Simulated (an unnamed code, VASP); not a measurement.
One calculation of TaC3, two programs

The input INCAR:

```
PREC     = Accurate       # precision mode
ENCUT    = 600            # plane-wave cutoff, eV
EDIFF    = 1E-6           # SCF threshold, eV
ISMEAR   = 0              # smearing method
SIGMA    = 0.1            # smearing width, eV
LREAL    = False          # projectors in reciprocal space
LASPH    = True           # aspherical terms in the spheres
NELM     = 60             # most SCF steps
ALGO     = Normal         # electronic algorithm
ISIF     = 3              # what is computed and relaxed
LWAVE    = False          # write WAVECAR
LCHARG   = False          # write CHGCAR
GGA      = PE             # functional
IBRION   = 2              # ionic algorithm
NSW      = 90             # ionic steps
EDIFFG   = -0.04          # ionic threshold
```

Contents of KPOINTS:

```
regular mesh
0
Gamma
  4 4 6
```

POSCAR

```
TaC3
1.0
    2.6374580500     -3.5928194000      0.0000000000
    2.6374580500      3.5928194000      0.0000000000
    0.0000000000      0.0000000000      2.5908144200
Ta C
1 3
Direct
    0.0000000000      0.0000000000      0.0000000000
    0.5000000000      0.5000000000      0.0000000000
    0.0000000000      0.5000000000      0.5000000000
    0.5000000000      0.0000000000      0.5000000000
```

Input for the unnamed code:

```yaml
crystal:
  lattice:
    - [2.63745805, -3.5928194, 0.0]
    - [2.63745805, 3.5928194, 0.0]
    - [0.0, 0.0, 2.59081442]
  atoms:
    - { symbol: Ta, position: [0.0, 0.0, 0.0] }
    - { symbol: C, position: [0.5, 0.5, 0.0] }
    - { symbol: C, position: [0.0, 0.5, 0.5] }
    - { symbol: C, position: [0.5, 0.0, 0.5] }
basis:
  ecutwfc: 420
kpoints:
  mp_grid: { grid: [4, 4, 6] }
hamiltonian:
  xc: pbe
scf:
  occupations: { method: gaussian, width: 0.1 }
  lower_state_search: "off"
output:
  forces: true
  stress: true
  eigenvalues: true
relax:
  adjacent_minimum: "off"
  f_tol: 0.04
  max_steps: 70
  cell: { stress_tol: 0.4 }
```

Change from the starting cell: species swapped into the CdPt3 type (Cmmm, No. 65).

Alike in both runs: task relaxation of cell and atoms; functional PBE; k mesh 4 × 4 × 6; occupations gaussian, width 0.1 eV; no spin polarisation.

```csv
,VASP,unnamed code
version,VASP 6.6.1,unnamed code
potentials or method,"VASP PAW PBE potentials, release 64 (Ta_pv, C), cutoff 600 eV","scalar-relativistic, plane waves, PAW"
valence electrons in the cell,23,25
```

VASP gave:

```
gap on the k mesh at the Fermi level, each at its own relaxed structure (eV) : none
relaxed volume (Å³/atom)                                                     : 9.22
relaxed length of the cell vector where the two differ most in proportion (Å)              : 3.553
```

Task: Estimate the unnamed code's values.

Result: gap on the k mesh at the Fermi level, each at its own relaxed structure (eV): none; relaxed volume (Å³/atom): 9.20; relaxed length of the cell vector where the two differ most in proportion (Å): 3.550.

A gap of «none» marks a metal or a gap that the smearing closes. VASP's potentials hold 23 valence electrons a cell and the unnamed code's 25, so a difference there can come from the potentials and not from the codes.

The k mesh is coarse, so the values compare programs but aren't converged. Spin-orbit coupling is off throughout. Noted on VASP's run: the volume moved by over 15 %.

Cost of the runs:

- unnamed code: 37 s of wall time on 1 thread of an Intel Xeon Platinum 8259CL (Skylake/Cascade Lake), started by `dft run input.yaml --threads 1 --pin off --max-ram 2560MiB --backend cpu --events-out ev --progress --plain --runs-dir out`.

Each time is that of a single run on a host shared with other jobs, which can slow it. The unnamed code's time covers its whole relaxation, of 17 steps. The unnamed code was a development build.
